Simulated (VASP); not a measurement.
# NiO2 (P-3m1) in VASP: a series of runs, part 2 of 2

VASP 6.6.1. Earlier steps stand in the parts before.

### Step 4. Single point, PBEsol (11.13 Å³/atom, c/a of the conventional cell at fixed volume 1.8219)

INCAR reads:

```
SYSTEM = NiO2
PREC = Accurate
ENCUT = 700
EDIFF = 1E-6
ISMEAR = 0
SIGMA = 0.05
LREAL = .FALSE.
LASPH = .TRUE.
NELM = 120
ALGO = Normal
ISIF = 2
LWAVE = .FALSE.
LCHARG = .FALSE.
GGA = PS
NBANDS = 22
GGA_COMPAT = .FALSE.
```

KPOINTS reads:

```
regular mesh
0
G
  12 12 6
  0 0 0
```

POSCAR reads:

```
NiO2
1.0
    2.7656549825      0.0000000000      0.0000000000
   -1.3828274913      2.3951274729      0.0000000000
    0.0000000000      0.0000000000      5.0387468126
Ni O
1 2
Direct
    0.0000000000      0.0000000000      0.5000000000
    0.6666666667      0.3333333333      0.6876599244
    0.3333333333      0.6666666667      0.3123400756
```

Potentials or basis: VASP PAW PBE potentials, release 64 (Ni_sv_GW, O).

Started as:

```console
$ cat potpaw_PBE.64/Ni_sv_GW/POTCAR potpaw_PBE.64/O/POTCAR > POTCAR
$ mpirun -np 1 vasp_std > vasp.out
```

OUTCAR:

```text
SYSTEM = NiO2
   PREC = Accurate
   ENCUT = 700
   EDIFF = 1E-6
   ISMEAR = 0
   LREAL = .FALSE.
   LASPH = .TRUE.
   NELM = 120
   ISIF = 2
   GGA = PS

 ion  position               nearest neighbor table
   1  0.000  0.000  0.500-   2 1.86   3 1.86   3 1.86   2 1.86   2 1.86   3 1.86
   2  0.667  0.333  0.688-   1 1.86   1 1.86   1 1.86
   3  0.333  0.667  0.312-   1 1.86   1 1.86   1 1.86

  LATTYP: Found a hexagonal cell.
 ALAT       =     2.7656549825
 C/A-ratio  =     1.8219000000

  Lattice vectors:

 A1 = (   2.7656549825,   0.0000000000,   0.0000000000)
 A2 = (  -1.3828274913,   2.3951274729,   0.0000000000)
 A3 = (   0.0000000000,   0.0000000000,   5.0387468126)

Analysis of symmetry for initial positions (statically):
=====================================================================
 Subroutine PRICEL returns:
 Original cell was already a primitive cell.

 Routine SETGRP: Setting up the symmetry group for a
 hexagonal supercell.

 Subroutine GETGRP returns: Found 12 space group operations
 (whereof 12 operations were pure point group operations)
 out of a pool of 24 trial point group operations.

The static configuration has the point symmetry D_3d.

Analysis of symmetry for dynamics (positions and initial velocities):
=====================================================================
 Subroutine PRICEL returns:
 Original cell was already a primitive cell.

 Routine SETGRP: Setting up the symmetry group for a
 hexagonal supercell.

 Subroutine GETGRP returns: Found 12 space group operations
 (whereof 12 operations were pure point group operations)
 out of a pool of 24 trial point group operations.

The dynamic configuration has the point symmetry D_3d.

 Subroutine INISYM returns: Found 12 space group operations
 (whereof 12 operations are pure point group operations),
 and found     1 'primitive' translations

----------------------------------------------------------------------------------------

                                     Primitive cell

  volume of cell :      33.3771

  direct lattice vectors                    reciprocal lattice vectors
     2.765654983  0.000000000  0.000000000     0.361578001  0.208757156  0.000000000
    -1.382827491  2.395127473  0.000000000     0.000000000  0.417514312  0.000000000
     0.000000000  0.000000000  5.038746813     0.000000000  0.000000000  0.198462046

  length of vectors
     2.765654983  2.765654982  5.038746813     0.417514312  0.417514312  0.198462046

  position of ions in fractional coordinates (direct lattice)
     0.000000000  0.000000000  0.500000000
     0.666666667  0.333333333  0.687659924
     0.333333333  0.666666667  0.312340076

  ion indices of the primitive-cell ions
   primitive index   ion index
                 1           1
                 2           2
                 3           3

----------------------------------------------------------------------------------------

 KPOINTS: regular mesh

Automatic generation of k-mesh.
 Grid dimensions read from file:
 generate k-points for:   12   12    6

 Generating k-lattice:

  Cartesian coordinates                     Fractional coordinates (reciprocal lattice)
     0.030131500  0.017396430  0.000000000     0.083333333  0.000000000  0.000000000
     0.000000000  0.034792859  0.000000000     0.000000000  0.083333333  0.000000000
     0.000000000  0.000000000  0.033077008     0.000000000  0.000000000  0.166666667

  Length of vectors
     0.034792859  0.034792859  0.033077008

  Shift w.r.t. Gamma in fractional coordinates (k-lattice)
     0.000000000  0.000000000  0.000000000

 Subroutine IBZKPT returns following result:
 ===========================================

 Found    100 irreducible k-points:

 Following reciprocal coordinates:
            Coordinates               Weight
  0.000000  0.000000  0.000000      1.000000
  0.083333 -0.000000  0.000000      6.000000
  0.166667 -0.000000  0.000000      6.000000
  0.250000 -0.000000  0.000000      6.000000
  0.333333 -0.000000  0.000000      6.000000
  0.416667 -0.000000  0.000000      6.000000
[... 16 lines left out ...]
  0.166667 -0.000000  0.166667      6.000000
  0.000000  0.166667  0.166667      6.000000
 [... further k-points ...]
   k-points           NKPTS =    100   k-points in BZ     NKDIM =    100   number of bands    NBANDS=     22
   number of dos      NEDOS =    301   number of ions     NIONS =      3
   total plane-waves  NPLWV =  27648
   dimension x,y,z NGX =    24 NGY =   24 NGZ =   48
   dimension x,y,z NGXF=    48 NGYF=   48 NGZF=   96
   ions per type =               1   2
   NGX,Y,Z   is equivalent  to a cutoff of  14.43, 14.43, 15.84 a.u.
   NGXF,Y,Z  is equivalent  to a cutoff of  28.85, 28.85, 31.67 a.u.
 SYSTEM =  NiO2
   PREC   = accura    normal or accurate (medium, high low for compatibility)
   ISTART =      0    job   : 0-new  1-cont  2-samecut
   ICHARG =      2    charge: 1-file 2-atom 10-const
   ISPIN  =      1    spin polarized calculation?
   LNONCOLLINEAR =      F non collinear calculations
   LSORBIT =      F    spin-orbit coupling
   LASPH  =      T    aspherical Exc in radial PAW
   ENCUT  =  700.0 eV  51.45 Ry    7.17 a.u.   5.97  5.97 10.87*2*pi/ulx,y,z
   NELM   =    120;   NELMIN=  2; NELMDL= -5     # of ELM steps
   EDIFF  = 0.1E-05   stopping-criterion for ELM
   LREAL  =      F    real-space projection
   EDIFFG = 0.1E-04   stopping-criterion for IOM
   NSW    =      0    number of steps for IOM
   IBRION =     -1    ionic relax: 0-MD 1-quasi-New 2-CG
   NFREE  =      0    steps in history (QN), initial steepest desc. (CG)
   ISIF   =      2    stress and relaxation
   ISYM   =      2    0-nonsym 1-usesym 2-fastsym
   POTIM  = 0.5000    time-step for ionic-motion
   TEBEG  =    0.0;   TEEND  =   0.0 temperature during run
   PSTRESS=    0.0 pullay stress
   NELECT =      30.0000    total number of electrons
   NUPDOWN=      -1.0000    fix difference up-down
   EMIN   =  10.00;   EMAX   =-10.00  energy-range for DOS
   EFERMI =   0.00;   METHOD = LEGACY
   ISMEAR =     0;   SIGMA  =   0.05  broadening in eV -4-tet -1-fermi 0-gaus
   EFERMI_NEDOS =   21; number of points for ismear=-14 and -15
   IALGO  =     38    algorithm
   IMIX   =      4    mixing-type and parameters
     AMIX     =   0.40;   BMIX     =  1.00
     AMIX_MAG =   1.60;   BMIX_MAG =  1.00
  volume/ion in A,a.u.               =      11.13        75.08
  Fermi-wavevector in a.u.,A,eV,Ry     =   1.579909  2.985596 33.961690  2.496114
  Thomas-Fermi vector in A             =   2.680217
   LORBIT       =      0    0 simple, 1 ext, 2 COOP (PROOUT), +10 PAW based schemes
   GGA     = PS    functional components
   LHFCALC =     F    Hartree Fock is set to
   AEXX    =    0.0000 exact exchange contribution
   IVDW    =     0    specifies the selected vdW correction
   LEPSILON=     F    determine dielectric tensor
   LRPA    =     F    only Hartree local field effects (RPA)
 non-spin polarized calculation
 Gauss-broadening in eV      SIGMA  =   0.05
  energy-cutoff  :      700.00
  volume of cell :       33.38
 maximum number of plane-waves:      1428
   NGX = 11   NGY = 11   NGZ = 21

 number of electron      30.0000014 magnetization

 Free energy of the ion-electron system (eV)
  ---------------------------------------------------
  ext. energy  EPLUGINS =         0.00000000
  ---------------------------------------------------
  free energy    TOTEN  =       -19.78028887 eV

  energy without entropy =      -19.78028887  energy(sigma->0) =      -19.78028887

 E-fermi :   1.8702     XC(G=0): -10.6394

 val. band max:        1.4525053994   @ k =   0.0833   0.0833   0.5000
 cond. band min:       2.5511594881   @ k =   0.2500  -0.0000   0.3333
 fundamental gap:      1.0986540887
 Fermi energy:         1.8702035285

 k-point     1 :       0.0000    0.0000    0.0000
  band No.  band energies     occupation
      1    -102.4734      2.00000
      2     -63.0418      2.00000
      3     -63.0418      2.00000
      4     -62.7943      2.00000
      5     -18.3035      2.00000
      6     -15.8055      2.00000
[... 14 lines left out ...]
     21      21.5119      0.00000
     22      21.5124      0.00000
[... 552 lines left out ...]
  band No.  band energies     occupation
      1    -102.4721      2.00000
      2     -63.0570      2.00000
      3     -63.0455      2.00000
      4     -62.7921      2.00000
      5     -17.9190      2.00000
      6     -15.8376      2.00000
[... 14 lines left out ...]
     21      19.2222      0.00000
     22      21.1825      0.00000

 [... further k-points ...]

------------------------ aborting loop because EDIFF is reached ----------------------------------------

  FORCE on cell =-STRESS in cart. coord.  units (eV):
  Direction    XX          YY          ZZ          XY          YZ          ZX
  --------------------------------------------------------------------------------------
  -------------------------------------------------------------------------------------
  Total        0.5542987      0.5542987     -0.1405884     -0.0000000      0.0000000     -0.0000000
  in kB       26.6075747     26.6075747     -6.7485556     -0.0000000      0.0000000     -0.0000000
  external PRESSURE =      15.4888646 kB  Pullay stress =       0.0000000 kB

 VOLUME and BASIS-vectors are now :
 -----------------------------------------------------------------------------
  energy-cutoff  :      700.00
  volume of cell :       33.38
      direct lattice vectors                 reciprocal lattice vectors
     2.765654983  0.000000000  0.000000000     0.361578001  0.208757156  0.000000000
    -1.382827491  2.395127473  0.000000000     0.000000000  0.417514312  0.000000000
     0.000000000  0.000000000  5.038746813     0.000000000  0.000000000  0.198462046

 POSITION                                       TOTAL-FORCE (eV/Angst)
 -----------------------------------------------------------------------------------
      0.00000      0.00000      2.51937        -0.000000      0.000000      0.000000
      1.38283      0.79838      3.46494         0.000000     -0.000000     -0.028810
     -0.00000      1.59675      1.57380        -0.000000      0.000000      0.028810
 -----------------------------------------------------------------------------------
    total drift:                                0.000000      0.000000      0.000000

  FREE ENERGIE OF THE ION-ELECTRON SYSTEM (eV)
  ---------------------------------------------------
  free  energy   TOTEN  =       -19.7802888651 eV

  energy  without entropy=      -19.7802888651  energy(sigma->0) =      -19.78028887
```

stdout:

```text
POSCAR found type information on POSCAR NiO
 POSCAR found :  2 types and       3 ions
 scaLAPACK will be used
 -----------------------------------------------------------------------------
|                                                                             |
|                                                                             |
|     You enforced a specific xc type in the INCAR file but a different       |
|     I HOPE YOU KNOW WHAT YOU ARE DOING!                                     |
|                                                                             |
 -----------------------------------------------------------------------------

 LDA part: xc-table for (Slater+PW92), standard interpolation
 POSCAR, INCAR and KPOINTS ok, starting setup
 FFT: planning ... GRIDC
 FFT: planning ... GRID_SOFT
 FFT: planning ... GRID
 WAVECAR not read
 entering main loop
```

It took 2.3 min on 1 thread of AMD EPYC 7R43 (Zen 3), shared host; peak memory 0.23 GiB.

What came out:

```
Free energy            : -19.7803 eV
Pressure               : 1.5 GPa
Largest force          : 0.029 eV/Å
Band gap on the k mesh : 1.10 eV (least direct gap 1.32 eV)
```

Forces in eV/Å, atoms in the order of the input:
```
Ni   0.000  0.000  0.000
O    0.000  0.000 -0.029
O    0.000  0.000  0.029
```

Stress tensor (GPa, compression positive):
```
 2.66  0.00  0.00
 0.00  2.66  0.00
 0.00  0.00 -0.67
```

Caveat: the cell differs from its parent crystal (c/a of the conventional cell at fixed volume 1.8219); the PAW data sets were made with another functional, which shifts forces and pressure a little; the run has no spin polarisation. Spin polarisation is off, so any magnetic state and its effect on volume and gap are missing.

### Step 5. The runs side by side

| cell | gap on the mesh (eV) | pressure (GPa) | largest force (eV/Å) |
| --- | --- | --- | --- |
| a = 2.748, b = 2.748, c = 5.104 Å, angles 90.0, 90.0, 120.0°, 3 atoms, atomic positions A | 0.97 | 50.0 | 6.05 |
| a = 2.862, b = 2.862, c = 4.704 Å, angles 90.0, 90.0, 120.0°, 3 atoms, atomic positions B | 0.77 | 12.1 | 2.59 |
| a = 2.766, b = 2.766, c = 5.039 Å, angles 90.0, 90.0, 120.0°, 3 atoms, atomic positions C | 1.10 | 1.5 | 0.03 |

Alike in all rows: task single point; level PBEsol; potentials or basis VASP PAW PBE potentials, release 64 (Ni_sv_GW, O); no spin polarisation; k mesh 12 × 12 × 6; cutoff (eV) 700; smearing gaussian 0.05 eV.

Caveats: the PAW data sets were made with another functional, which shifts forces and pressure a little; the run has no spin polarisation; the stress differs along the axes, from 40 to 55 GPa (at least some runs); the stress differs along the axes, from 9 to 18 GPa (at least some runs).

Total energies depend on the potentials used, so only differences within one code and one set of settings carry meaning.
